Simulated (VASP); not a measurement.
# Ti (P6_3/mmc) in VASP: single point with PBEsol

Aim: the single point of Ti with PBEsol.

Program: VASP 6.6.1. These are calculated values, not measurements. Logs are shortened: lines on timing, memory, paths and dates and some standing lists are left out, and cuts for length are marked.

## Step 1: The cell of the first run

It takes space group P6_3/mmc (No. 194, hexagonal). The conventional cell has a = 2.897 Å, b = 2.897 Å, c = 4.596 Å, α = 90.00°, β = 90.00°, γ = 120.00°. Ti (site symmetry -6m2) has 12 Ti at 2.84 to 2.90 Å within 3.7 Å.

## Step 2: Single point, PBEsol

INCAR reads:

```
SYSTEM = Ti
PREC = Accurate
ENCUT = 500
EDIFF = 1E-6
ISMEAR = 1
SIGMA = 0.05
LREAL = .FALSE.
LASPH = .TRUE.
NELM = 120
ALGO = Normal
ISIF = 2
LWAVE = .FALSE.
LCHARG = .FALSE.
GGA = PS
NBANDS = 19
GGA_COMPAT = .FALSE.
```

KPOINTS reads:

```
Automatic mesh
0
G
  9 9 5
  0 0 0
```

POSCAR reads:

```
Ti
1.0
    2.8969880472      0.0000000000      0.0000000000
   -1.4484940236      2.5088652433      0.0000000000
    0.0000000000      0.0000000000      4.5958996817
Ti
2
Direct
    0.3333333333      0.6666666667      0.2500000000
    0.6666666667      0.3333333333      0.7500000000
```

Potentials or basis: VASP PAW PBE potentials, release 64 (Ti_sv).

Command:

```bash
$ cat potpaw_PBE.64/Ti_sv/POTCAR > POTCAR
$ mpirun -np 1 vasp_std > vasp.out
```

OUTCAR:

```text
SYSTEM = Ti
   PREC = Accurate
   ENCUT = 500
   EDIFF = 1E-6
   ISMEAR = 1
   LREAL = .FALSE.
   LASPH = .TRUE.
   NELM = 120
   ISIF = 2
   GGA = PS

 ion  position               nearest neighbor table
   1  0.333  0.667  0.250-   2 2.84   2 2.84   2 2.84   2 2.84   2 2.84   2 2.84
   2  0.667  0.333  0.750-   1 2.84   1 2.84   1 2.84   1 2.84   1 2.84   1 2.84

  LATTYP: Found a hexagonal cell.
 ALAT       =     2.8969880472
 C/A-ratio  =     1.5864406780

  Lattice vectors:

 A1 = (   2.8969880472,   0.0000000000,   0.0000000000)
 A2 = (  -1.4484940236,   2.5088652433,   0.0000000000)
 A3 = (   0.0000000000,   0.0000000000,   4.5958996817)

Analysis of symmetry for initial positions (statically):
=====================================================================
 Subroutine PRICEL returns:
 Original cell was already a primitive cell.

 Routine SETGRP: Setting up the symmetry group for a
 hexagonal supercell.

 Subroutine GETGRP returns: Found 24 space group operations
 (whereof 12 operations were pure point group operations)
 out of a pool of 24 trial point group operations.

The static configuration has the point symmetry D_3d.
 The point group associated with its full space group is D_6h.

Analysis of symmetry for dynamics (positions and initial velocities):
=====================================================================
 Subroutine PRICEL returns:
 Original cell was already a primitive cell.

 Routine SETGRP: Setting up the symmetry group for a
 hexagonal supercell.

 Subroutine GETGRP returns: Found 24 space group operations
 (whereof 12 operations were pure point group operations)
 out of a pool of 24 trial point group operations.

The dynamic configuration has the point symmetry D_3d.
 The point group associated with its full space group is D_6h.

 Subroutine INISYM returns: Found 24 space group operations
 (whereof 12 operations are pure point group operations),
 and found     1 'primitive' translations

----------------------------------------------------------------------------------------

                                     Primitive cell

  volume of cell :      33.4037

  direct lattice vectors                    reciprocal lattice vectors
     2.896988047  0.000000000  0.000000000     0.345186098  0.199293287  0.000000000
    -1.448494024  2.508865243  0.000000000     0.000000000  0.398586573  0.000000000
     0.000000000  0.000000000  4.595899682     0.000000000  0.000000000  0.217585254

  length of vectors
     2.896988047  2.896988047  4.595899682     0.398586573  0.398586573  0.217585254

  position of ions in fractional coordinates (direct lattice)
     0.333333333  0.666666667  0.250000000
     0.666666667  0.333333333  0.750000000

  ion indices of the primitive-cell ions
   primitive index   ion index
                 1           1
                 2           2

----------------------------------------------------------------------------------------

 KPOINTS: Automatic mesh

Automatic generation of k-mesh.
 Grid dimensions read from file:
 generate k-points for:    9    9    5

 Generating k-lattice:

  Cartesian coordinates                     Fractional coordinates (reciprocal lattice)
     0.038354011  0.022143699  0.000000000     0.111111111  0.000000000  0.000000000
     0.000000000  0.044287397  0.000000000     0.000000000  0.111111111  0.000000000
     0.000000000  0.000000000  0.043517051     0.000000000  0.000000000  0.200000000

  Length of vectors
     0.044287397  0.044287397  0.043517051

  Shift w.r.t. Gamma in fractional coordinates (k-lattice)
     0.000000000  0.000000000  0.000000000

 Subroutine IBZKPT returns following result:
 ===========================================

 Found     36 irreducible k-points:

 Following reciprocal coordinates:
            Coordinates               Weight
  0.000000  0.000000  0.000000      1.000000
  0.111111 -0.000000  0.000000      6.000000
  0.222222  0.000000  0.000000      6.000000
  0.333333  0.000000  0.000000      6.000000
  0.444444  0.000000  0.000000      6.000000
  0.111111  0.111111  0.000000      6.000000
[... 16 lines left out ...]
  0.333333  0.222222  0.200000     24.000000
  0.333333  0.333333  0.200000      4.000000
 [... further k-points ...]
   k-points           NKPTS =     36   k-points in BZ     NKDIM =     36   number of bands    NBANDS=     19
   number of dos      NEDOS =    301   number of ions     NIONS =      2
   total plane-waves  NPLWV =  20736
   dimension x,y,z NGX =    24 NGY =   24 NGZ =   36
   dimension x,y,z NGXF=    48 NGYF=   48 NGZF=   72
   ions per type =               2
   NGX,Y,Z   is equivalent  to a cutoff of  13.77, 13.77, 13.02 a.u.
   NGXF,Y,Z  is equivalent  to a cutoff of  27.55, 27.55, 26.04 a.u.
 SYSTEM =  Ti
   PREC   = accura    normal or accurate (medium, high low for compatibility)
   ISTART =      0    job   : 0-new  1-cont  2-samecut
   ICHARG =      2    charge: 1-file 2-atom 10-const
   ISPIN  =      1    spin polarized calculation?
   LNONCOLLINEAR =      F non collinear calculations
   LSORBIT =      F    spin-orbit coupling
   LASPH  =      T    aspherical Exc in radial PAW
   ENCUT  =  500.0 eV  36.75 Ry    6.06 a.u.   5.28  5.28  8.38*2*pi/ulx,y,z
   NELM   =    120;   NELMIN=  2; NELMDL= -5     # of ELM steps
   EDIFF  = 0.1E-05   stopping-criterion for ELM
   LREAL  =      F    real-space projection
   EDIFFG = 0.1E-04   stopping-criterion for IOM
   NSW    =      0    number of steps for IOM
   IBRION =     -1    ionic relax: 0-MD 1-quasi-New 2-CG
   NFREE  =      0    steps in history (QN), initial steepest desc. (CG)
   ISIF   =      2    stress and relaxation
   ISYM   =      2    0-nonsym 1-usesym 2-fastsym
   POTIM  = 0.5000    time-step for ionic-motion
   TEBEG  =    0.0;   TEEND  =   0.0 temperature during run
   PSTRESS=    0.0 pullay stress
   NELECT =      24.0000    total number of electrons
   NUPDOWN=      -1.0000    fix difference up-down
   EMIN   =  10.00;   EMAX   =-10.00  energy-range for DOS
   EFERMI =   0.00;   METHOD = LEGACY
   ISMEAR =     1;   SIGMA  =   0.05  broadening in eV -4-tet -1-fermi 0-gaus
   EFERMI_NEDOS =   21; number of points for ismear=-14 and -15
   IALGO  =     38    algorithm
   IMIX   =      4    mixing-type and parameters
     AMIX     =   0.40;   BMIX     =  1.00
     AMIX_MAG =   1.60;   BMIX_MAG =  1.00
  volume/ion in A,a.u.               =      16.70       112.71
  Fermi-wavevector in a.u.,A,eV,Ry     =   1.466269  2.770847 29.251783  2.149945
  Thomas-Fermi vector in A             =   2.582027
   LORBIT       =      0    0 simple, 1 ext, 2 COOP (PROOUT), +10 PAW based schemes
   GGA     = PS    functional components
   LHFCALC =     F    Hartree Fock is set to
   AEXX    =    0.0000 exact exchange contribution
   IVDW    =     0    specifies the selected vdW correction
   LEPSILON=     F    determine dielectric tensor
   LRPA    =     F    only Hartree local field effects (RPA)
 non-spin polarized calculation
 Methfessel and Paxton  Order N= 1 SIGMA  =   0.05
  energy-cutoff  :      500.00
  volume of cell :       33.40
 maximum number of plane-waves:       857
 NGX is ok and might be reduce to    24

 number of electron      24.0000000 magnetization

 Free energy of the ion-electron system (eV)
  ---------------------------------------------------
  ext. energy  EPLUGINS =         0.00000000
  ---------------------------------------------------
  free energy    TOTEN  =       -16.68101814 eV

  energy without entropy =      -16.68070341  energy(sigma->0) =      -16.68091323

 E-fermi :   8.7042     XC(G=0): -11.8236

 val. band max:        8.6110586688   @ k =   0.0000   0.0000   0.4000
 cond. band min:       8.7093781358   @ k =   0.2222   0.2222   0.4000
 fundamental gap:      0.0983194670
 Fermi energy:         8.7042496508

 k-point     1 :       0.0000    0.0000    0.0000
  band No.  band energies     occupation
      1     -47.9353      2.00000
      2     -47.7727      2.00000
      3     -24.6797      2.00000
      4     -23.9359      2.00000
      5     -23.9359      2.00000
      6     -23.8672      2.00000
[... 11 lines left out ...]
     18      10.3212      0.00000
     19      11.9384      0.00000

 k-point     2 :       0.1111   -0.0000    0.0000
  band No.  band energies     occupation
      1     -47.9210      2.00000
      2     -47.7671      2.00000
      3     -24.6488      2.00000
      4     -23.9992      2.00000
      5     -23.9567      2.00000
      6     -23.8874      2.00000
[... 11 lines left out ...]
     18      10.1822      0.00000
     19      12.0393      0.00000

 k-point     3 :       0.2222    0.0000    0.0000
  band No.  band energies     occupation
      1     -47.8834      2.00000
      2     -47.7541      2.00000
      3     -24.5640      2.00000
      4     -24.1611      2.00000
      5     -24.0473      2.00000
      6     -24.0071      2.00000
[... 11 lines left out ...]
     18      10.8026      0.00000
     19      12.2103      0.00000

 k-point     4 :       0.3333    0.0000    0.0000
  band No.  band energies     occupation
      1     -47.8365      2.00000
      2     -47.7430      2.00000
      3     -24.4482      2.00000
      4     -24.3471      2.00000
      5     -24.2199      2.00000
      6     -24.0613      2.00000
[... 407 lines left out ...]
     18      12.1237      0.00000
     19      12.7897      0.00000

 k-point    23 :       0.3333    0.2222    0.2000
  band No.  band energies     occupation
      1     -47.7771      2.00000
      2     -47.7475      2.00000
      3     -24.4514      2.00000
      4     -24.3781      2.00000
      5     -24.2555      2.00000
      6     -24.1398      2.00000
[... 11 lines left out ...]
     18      12.2836      0.00000
     19      13.8531      0.00000

 k-point    24 :       0.3333    0.3333    0.2000
  band No.  band energies     occupation
      1     -47.7572      2.00000
      2     -47.7572      2.00000
      3     -24.3659      2.00000
      4     -24.3659      2.00000
      5     -24.3563      2.00000
      6     -24.1433      2.00000
[... 11 lines left out ...]
     18      11.9015      0.00000
     19      15.4250      0.00000

 [... further k-points ...]

------------------------ aborting loop because EDIFF is reached ----------------------------------------

  FORCE on cell =-STRESS in cart. coord.  units (eV):
  Direction    XX          YY          ZZ          XY          YZ          ZX
  --------------------------------------------------------------------------------------
  -------------------------------------------------------------------------------------
  Total       -0.0305158     -0.0305158     -0.1242716     -0.0000000     -0.0000000      0.0000000
  in kB       -1.4636600     -1.4636600     -5.9605717     -0.0000000     -0.0000000      0.0000000
  external PRESSURE =      -2.9626306 kB  Pullay stress =       0.0000000 kB

 VOLUME and BASIS-vectors are now :
 -----------------------------------------------------------------------------
  energy-cutoff  :      500.00
  volume of cell :       33.40
      direct lattice vectors                 reciprocal lattice vectors
     2.896988047  0.000000000  0.000000000     0.345186098  0.199293287  0.000000000
    -1.448494024  2.508865243  0.000000000     0.000000000  0.398586573  0.000000000
     0.000000000  0.000000000  4.595899682     0.000000000  0.000000000  0.217585254

 POSITION                                       TOTAL-FORCE (eV/Angst)
 -----------------------------------------------------------------------------------
     -0.00000      1.67258      1.14897        -0.000000     -0.000000      0.000000
      1.44849      0.83629      3.44692         0.000000      0.000000      0.000000
 -----------------------------------------------------------------------------------
    total drift:                               -0.000000      0.000000     -0.000000

  FREE ENERGIE OF THE ION-ELECTRON SYSTEM (eV)
  ---------------------------------------------------
  free  energy   TOTEN  =       -16.6810181422 eV

  energy  without entropy=      -16.6807034144  energy(sigma->0) =      -16.68091323
```

Wall time 18 s (1 thread of Intel Xeon 8481C, shared host); peak memory 0.16 GiB.

What came out:

```
Free energy            : -16.6810 eV
Pressure               : -0.3 GPa
Band gap on the k mesh : zero (bands 12 and 13 overlap by 1.09 eV)
```

Stress tensor (GPa, compression positive):
```
-0.15  0.00  0.00
 0.00 -0.15  0.00
 0.00  0.00 -0.60
```

Levels at points of the mesh, in eV from the Fermi level:
```csv
k point,band 8,band 9,band 10,band 11,band 12,band 13,band 14,band 15,band 16,band 17
"(0.00, 0.00, 0.00)",-32.53,-6.38,-2.87,0.72,0.72,0.80,0.83,1.25,1.25,1.62
```

Caveat: the PAW data sets were made with another functional, which shifts forces and pressure a little.

The gap in the log of VASP goes by the Fermi energy; the results here count the filled bands.